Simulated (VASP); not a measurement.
# Co (Pm-3n) in VASP: single point with RPBE

Aim: the single point of Co with RPBE.

Everything below comes from runs of VASP 6.6.1. Logs are shortened: lines on timing, memory, paths and dates and some standing lists are left out, and cuts for length are marked.

**1. The cell of the first run**

It takes space group Pm-3n (No. 223, cubic). Conventional cell: a = 4.433 Å, b = 4.433 Å, c = 4.433 Å, α = 90.00°, β = 90.00°, γ = 90.00°. Within 3.3 Å of Co (site symmetry m-3) lie 12 Co at 2.48 Å. Co (site symmetry -4m2) has 14 Co at 2.22 to 2.71 Å within 2.9 Å.

**2. Single point, RPBE**

INCAR reads:

```
SYSTEM = Co
PREC = Accurate
ENCUT = 520
EDIFF = 1E-6
ISMEAR = -1
SIGMA = 0.1
LREAL = .False.
LASPH = .True.
NELM = 80
ALGO = Normal
ISIF = 2
LWAVE = .False.
LCHARG = .True.
GGA = RP
LELF = .True.
LVHAR = .True.
NBANDS = 46
```

KPOINTS reads:

```
Automatic mesh
0
Gamma
  8 8 8
  0 0 0
```

POSCAR reads:

```
Co
1.0
    4.4331491468      0.0000000000      0.0000000000
    0.0000000000      4.4331491468      0.0000000000
    0.0000000000      0.0000000000      4.4331491468
Co
8
Direct
    0.0000000000      0.0000000000      1.0000000000
    0.5000000000      0.5000000000      0.5000000000
    0.2500000000      1.0000000000      0.5000000000
    0.7500000000      1.0000000000      0.5000000000
    0.5000000000      0.2500000000      1.0000000000
    0.5000000000      0.7500000000      1.0000000000
    1.0000000000      0.5000000000      0.2500000000
    0.0000000000      0.5000000000      0.7500000000
```

Potentials or basis: VASP PAW PBE potentials, release 64 (Co).

Started as:

```console
$ cat potpaw_PBE.64/Co/POTCAR > POTCAR
$ mpirun -np 1 vasp_std > vasp.out
```

OUTCAR:

```text
SYSTEM = Co
   PREC = Accurate
   ENCUT = 520
   EDIFF = 1E-6
   ISMEAR = -1
   LREAL = .False.
   LASPH = .True.
   NELM = 80
   ISIF = 2
   GGA = RP

 ion  position               nearest neighbor table
   1  0.000  0.000  0.000-   3 2.48   4 2.48   5 2.48   6 2.48   7 2.48   8 2.48   3 2.48   4 2.48
                             7 2.48   8 2.48   5 2.48   6 2.48
   2  0.500  0.500  0.500-   3 2.48   4 2.48   5 2.48   6 2.48   7 2.48   8 2.48   5 2.48   6 2.48
                             3 2.48   4 2.48   7 2.48   8 2.48
   3  0.250  0.000  0.500-   4 2.22   4 2.22   1 2.48   1 2.48   2 2.48   2 2.48   8 2.71   5 2.71
                             5 2.71   6 2.71   6 2.71   7 2.71   8 2.71   7 2.71
   4  0.750  0.000  0.500-   3 2.22   3 2.22   1 2.48   1 2.48   2 2.48   2 2.48   8 2.71   5 2.71
                             5 2.71   6 2.71   6 2.71   7 2.71   8 2.71   7 2.71
   5  0.500  0.250  0.000-   6 2.22   6 2.22   1 2.48   2 2.48   2 2.48   1 2.48   8 2.71   4 2.71
                             3 2.71   4 2.71   3 2.71   7 2.71   7 2.71   8 2.71
   6  0.500  0.750  0.000-   5 2.22   5 2.22   1 2.48   2 2.48   2 2.48   1 2.48   8 2.71   4 2.71
                             3 2.71   4 2.71   3 2.71   7 2.71   7 2.71   8 2.71
   7  0.000  0.500  0.250-   8 2.22   8 2.22   1 2.48   2 2.48   1 2.48   2 2.48   3 2.71   4 2.71
                             5 2.71   3 2.71   4 2.71   6 2.71   5 2.71   6 2.71
   8  0.000  0.500  0.750-   7 2.22   7 2.22   1 2.48   2 2.48   1 2.48   2 2.48   3 2.71   4 2.71
                             5 2.71   3 2.71   4 2.71   6 2.71   5 2.71   6 2.71

  LATTYP: Found a simple cubic cell.
 ALAT       =     4.4331491468

  Lattice vectors:

 A1 = (   4.4331491468,   0.0000000000,   0.0000000000)
 A2 = (   0.0000000000,   4.4331491468,   0.0000000000)
 A3 = (   0.0000000000,   0.0000000000,   4.4331491468)

Analysis of symmetry for initial positions (statically):
=====================================================================
 Subroutine PRICEL returns:
 Original cell was already a primitive cell.

 Routine SETGRP: Setting up the symmetry group for a
 simple cubic supercell.

 Subroutine GETGRP returns: Found 48 space group operations
 (whereof 24 operations were pure point group operations)
 out of a pool of 48 trial point group operations.

The static configuration has the point symmetry T_h .
 The point group associated with its full space group is O_h .

Analysis of symmetry for dynamics (positions and initial velocities):
=====================================================================
 Subroutine PRICEL returns:
 Original cell was already a primitive cell.

 Routine SETGRP: Setting up the symmetry group for a
 simple cubic supercell.

 Subroutine GETGRP returns: Found 48 space group operations
 (whereof 24 operations were pure point group operations)
 out of a pool of 48 trial point group operations.

[... 120 lines left out ...]
   ISYM   =      2    0-nonsym 1-usesym 2-fastsym
   POTIM  = 0.5000    time-step for ionic-motion
   TEBEG  =    0.0;   TEEND  =   0.0 temperature during run
   PSTRESS=    0.0 pullay stress
   NELECT =      72.0000    total number of electrons
   NUPDOWN=      -1.0000    fix difference up-down
   EMIN   =  10.00;   EMAX   =-10.00  energy-range for DOS
   EFERMI =   0.00;   METHOD = LEGACY
   ISMEAR =    -1;   SIGMA  =   0.10  broadening in eV -4-tet -1-fermi 0-gaus
   EFERMI_NEDOS =   21; number of points for ismear=-14 and -15
   IALGO  =     38    algorithm
   IMIX   =      4    mixing-type and parameters
     AMIX     =   0.40;   BMIX     =  1.00
     AMIX_MAG =   1.60;   BMIX_MAG =  1.00
  volume/ion in A,a.u.               =      10.89        73.49
  Fermi-wavevector in a.u.,A,eV,Ry     =   1.536290  2.903168 32.112310  2.360188
  Thomas-Fermi vector in A             =   2.642960
   LORBIT       =      0    0 simple, 1 ext, 2 COOP (PROOUT), +10 PAW based schemes
   GGA     = RP    functional components
   LHFCALC =     F    Hartree Fock is set to
   AEXX    =    0.0000 exact exchange contribution
   IVDW    =     0    specifies the selected vdW correction
   LEPSILON=     F    determine dielectric tensor
   LRPA    =     F    only Hartree local field effects (RPA)
 non-spin polarized calculation
  energy-cutoff  :      520.00
  volume of cell :       87.12
 maximum number of plane-waves:      2365
 NGX is ok and might be reduce to    36
   NGX = 17   NGY = 17   NGZ = 17

 number of electron      71.9999991 magnetization

 Free energy of the ion-electron system (eV)
  ---------------------------------------------------
  ext. energy  EPLUGINS =         0.00000000
  ---------------------------------------------------
  free energy    TOTEN  =       -49.14809946 eV

  energy without entropy =      -48.28899157  energy(sigma->0) =      -48.71854551

 E-fermi :  10.2357     XC(G=0): -13.2720

 val. band max:       10.2299346312   @ k =   0.5000   0.5000   0.2500
 cond. band min:      10.2364029660   @ k =   0.3750   0.3750   0.0000
 fundamental gap:      0.0064683349
 Fermi energy:        10.2357357349

 k-point     1 :       0.0000    0.0000    0.0000
  band No.  band energies     occupation
      1       1.4604      2.00000
      2       5.6107      2.00000
      3       5.6107      2.00000
      4       6.3000      2.00000
      5       6.6460      2.00000
      6       6.6460      2.00000
[... 1165 lines left out ...]
     45      12.5886      0.00000
     46      13.6207      0.00000

 [... further k-points ...]
[... 5 lines left out ...]
  --------------------------------------------------------------------------------------
  -------------------------------------------------------------------------------------
  Total       -0.2760576     -0.2760576     -0.2760576     -0.0000000     -0.0000000     -0.0000000
  in kB       -5.0766045     -5.0766045     -5.0766045     -0.0000000     -0.0000000     -0.0000000
  external PRESSURE =      -5.0766045 kB  Pullay stress =       0.0000000 kB

 VOLUME and BASIS-vectors are now :
 -----------------------------------------------------------------------------
  energy-cutoff  :      520.00
  volume of cell :       87.12
      direct lattice vectors                 reciprocal lattice vectors
     4.433149147  0.000000000  0.000000000     0.225573281  0.000000000  0.000000000
     0.000000000  4.433149147  0.000000000     0.000000000  0.225573281  0.000000000
     0.000000000  0.000000000  4.433149147     0.000000000  0.000000000  0.225573281

 POSITION                                       TOTAL-FORCE (eV/Angst)
 -----------------------------------------------------------------------------------
      0.00000      0.00000      0.00000         0.000000      0.000000      0.000000
      2.21657      2.21657      2.21657         0.000000      0.000000      0.000000
      1.10829      0.00000      2.21657        -0.000000     -0.000000      0.000000
      3.32486      0.00000      2.21657         0.000000     -0.000000     -0.000000
      2.21657      1.10829      0.00000         0.000000      0.000000      0.000000
      2.21657      3.32486      0.00000         0.000000      0.000000      0.000000
      0.00000      2.21657      1.10829         0.000000     -0.000000      0.000000
      0.00000      2.21657      3.32486        -0.000000      0.000000      0.000000
 -----------------------------------------------------------------------------------
    total drift:                                0.000000      0.000000     -0.000000

  FREE ENERGIE OF THE ION-ELECTRON SYSTEM (eV)
  ---------------------------------------------------
  free  energy   TOTEN  =       -49.1480994594 eV

  energy  without entropy=      -48.2889915686  energy(sigma->0) =      -48.71854551
```

OSZICAR:

```text
N       E                     dE             d eps       ncg     rms          rms(c)
DAV:   1     0.563714184332E+03    0.56371E+03   -0.30945E+04  3220   0.212E+03
DAV:   2    -0.741539727856E+01   -0.57113E+03   -0.55353E+03  3232   0.416E+02
DAV:   3    -0.554764860918E+02   -0.48061E+02   -0.42023E+02  3454   0.157E+02
DAV:   4    -0.579460920271E+02   -0.24696E+01   -0.22460E+01  3936   0.348E+01
DAV:   5    -0.580245836529E+02   -0.78492E-01   -0.78167E-01  4420   0.511E+00    0.276E+01
DAV:   6    -0.510037803964E+02    0.70208E+01   -0.91113E+01  3358   0.942E+01    0.148E+01
DAV:   7    -0.687688916842E+02   -0.17765E+02   -0.38460E+01  3926   0.126E+02    0.606E+01
DAV:   8    -0.490860577128E+02    0.19683E+02   -0.33242E+01  3860   0.622E+01    0.549E+00
DAV:   9    -0.492191717760E+02   -0.13311E+00   -0.25625E+00  3428   0.156E+01    0.278E+00
DAV:  10    -0.491511057456E+02    0.68066E-01   -0.21978E-01  3742   0.487E+00    0.590E-01
DAV:  11    -0.491494932448E+02    0.16125E-02   -0.20114E-02  3592   0.168E+00    0.570E-01
DAV:  12    -0.491481711958E+02    0.13220E-02   -0.41066E-03  3848   0.105E+00    0.147E-01
DAV:  13    -0.491481313882E+02    0.39808E-04   -0.47279E-04  3762   0.250E-01    0.620E-02
DAV:  14    -0.491481113034E+02    0.20085E-04   -0.54316E-04  3710   0.210E-01    0.341E-02
DAV:  15    -0.491481002872E+02    0.11016E-04   -0.67776E-05  3488   0.870E-02    0.122E-02
DAV:  16    -0.491480990685E+02    0.12188E-05   -0.73079E-06  3128   0.247E-02    0.303E-03
DAV:  17    -0.491480994594E+02   -0.39091E-06   -0.41382E-07  1676   0.696E-03
   1 F= -.49148099E+02 E0= -.48718546E+02  d E =-.859108E+00
```

Run time: 3.1 min. Hardware: 1 thread of AMD EPYC 7R13 (Zen 3), shared host; peak memory 0.22 GiB.

Results:

```
Free energy            : -49.1481 eV
Pressure               : -0.5 GPa
Band gap on the k mesh : zero (band 36 reaches 10.39 eV, above the bottom of band 37 at 10.15 eV)
```

Caveat: the PAW data sets were made with another functional, which shifts forces and pressure a little; the run has no spin polarisation. Spin polarisation is off, so any magnetic state and its effect on volume and gap are missing.
